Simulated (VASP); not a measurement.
BaZr2, 6 atoms in the cell. Symmetry: P6_3/mmc, No. 194, hexagonal system. Conventional cell: a = 3.401 Å, b = 3.401 Å, c = 17.632 Å, α = 90.00°, β = 90.00°, γ = 120.00°. Within 4.5 Å of Ba (site symmetry -6m2) lie 6 Ba at 3.40 Å and 6 Zr at 3.78 Å. Zr (site symmetry 3m) has 9 Zr at 3.06 to 3.40 Å and 3 Ba at 3.78 Å within 4.0 Å. 

* Program: VASP 6.6.1
* Task: single point
* Functional: PBE
* Potentials or basis: VASP PAW PBE potentials, release 64 (Ba_sv, Zr_sv)
* Cutoff: 520 eV
* k mesh: 12 × 12 × 2
* Occupations: gaussian, width 0.1 eV
* Spin: no spin polarisation
* Dipole correction: no
* Further INCAR settings: ALGO = Fast; EDIFF = 1e-06; NBANDS = 43

Potentials or basis: VASP PAW PBE potentials, release 64 (Ba_sv, Zr_sv).

Run with:

```sh
$ cat potpaw_PBE.64/Ba_sv/POTCAR potpaw_PBE.64/Zr_sv/POTCAR > POTCAR
$ mpirun -np 1 vasp_std > vasp.out
```

Hardware: 1 thread of Oxide Virtual Turin-like Processor (shared host).

Estimate the wall time of this run.

It took 65 min on 1 thread of Oxide Virtual Turin-like Processor, with other jobs on the host, peak memory 0.44 GiB. Counts: scf iterations 81, k points 38.
